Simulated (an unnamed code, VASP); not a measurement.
**One calculation of MoS2, two programs**

The input INCAR:

```
SYSTEM = MoS2
PREC     = Accurate       ! precision mode
ENCUT    = 520            ! plane-wave cutoff, eV
EDIFF    = 1E-6           ! SCF threshold, eV
ISMEAR   = 0              ! smearing method
SIGMA    = 0.15           ! smearing width, eV
LREAL    = .FALSE.        ! projectors in reciprocal space
LASPH    = .TRUE.         ! aspherical terms in the spheres
NELM     = 100            ! most SCF steps
ALGO     = Normal         ! electronic algorithm
ISIF     = 2              ! what is computed and relaxed
LWAVE    = .FALSE.        ! write WAVECAR
LCHARG   = .FALSE.        ! write CHGCAR
GGA      = PS             ! functional
NBANDS   = 20             ! bands
```

File KPOINTS:

```
Automatic mesh
0
G
  18 18 10
  0 0 0
```

File POSCAR:

```
MoS2
1.0
    3.1842200227      0.0000000000      0.0000000000
   -1.5921100114      2.7576154309      0.0000000000
    0.0000000000      0.0000000000      5.9602771496
Mo S
1 2
Direct
    0.0000000000      0.0000000000      0.5000000000
    0.3333333333      0.6666666667      0.2410625189
    0.6666666667      0.3333333333      0.7589374811
```

Input for the unnamed code:

```yaml
crystal:
  lattice:
    - [3.1842200227, 0.0, 0.0]
    - [-1.5921100114, 2.7576154309, 0.0]
    - [0.0, 0.0, 5.9602771496]
  atoms:
    - { symbol: Mo, position: [0.0, 0.0, 0.5] }
    - { symbol: S, position: [0.3333333333, 0.6666666667, 0.2410625189] }
    - { symbol: S, position: [0.6666666667, 0.3333333333, 0.7589374811] }
basis:
  ecutwfc: 420
kpoints:
  mp_grid: { grid: [18, 18, 10] }
hamiltonian:
  xc: pbesol
scf:
  occupations: { method: gaussian, width: 0.15 }
output:
  forces: true
  stress: true
  eigenvalues: true
```

Alike in both runs: task single point; functional PBEsol; k mesh 18 × 18 × 10; occupations gaussian, width 0.15 eV; no spin polarisation.

|  | VASP | unnamed code |
| --- | --- | --- |
| version | VASP 6.6.1 | unnamed code |
| potentials or method | VASP PAW PBE potentials, release 64 (Mo_sv, S) | scalar-relativistic, plane waves, PAW |
| plane-wave cutoff (eV) | 520 | 420 |
| valence electrons in the cell | 26 | 26 |

```tsv
	VASP	unnamed code	unnamed code less VASP
gap on the k mesh at the Fermi level (eV)	none	none	-
pressure (GPa)	0.7	0.6	-0.01
traceless stress, the component that is largest in VASP (GPa)	1.96	1.92	-0.035
rms of the force components (eV/Å)	0.145	0.143	-0.0018
```

VASP's potentials were made for PBE, not for PBEsol. Atom by atom the forces differ by 0.002 eV/Å (rms over components). A gap of «none» marks a metal or a gap that the smearing closes.

How long it took:

|  | unnamed code | VASP |
| --- | --- | --- |
| wall time | 13 s | not given |
| run on | 1 thread | 1 core |
| processor | Arm Neoverse V1 | Intel Xeon 8259CL |
| launch command | `dft run input.yaml --threads 1 --pin off --max-ram 2560MiB --backend cpu --events-out ev --progress --plain --runs-dir out` | `mpirun -np 1 vasp_std > vasp.out` |

Each time is that of a single run on a host shared with other jobs, which can slow it. A time includes anything else that the run computed. The unnamed code was a development build. These times show the scale of the cost.
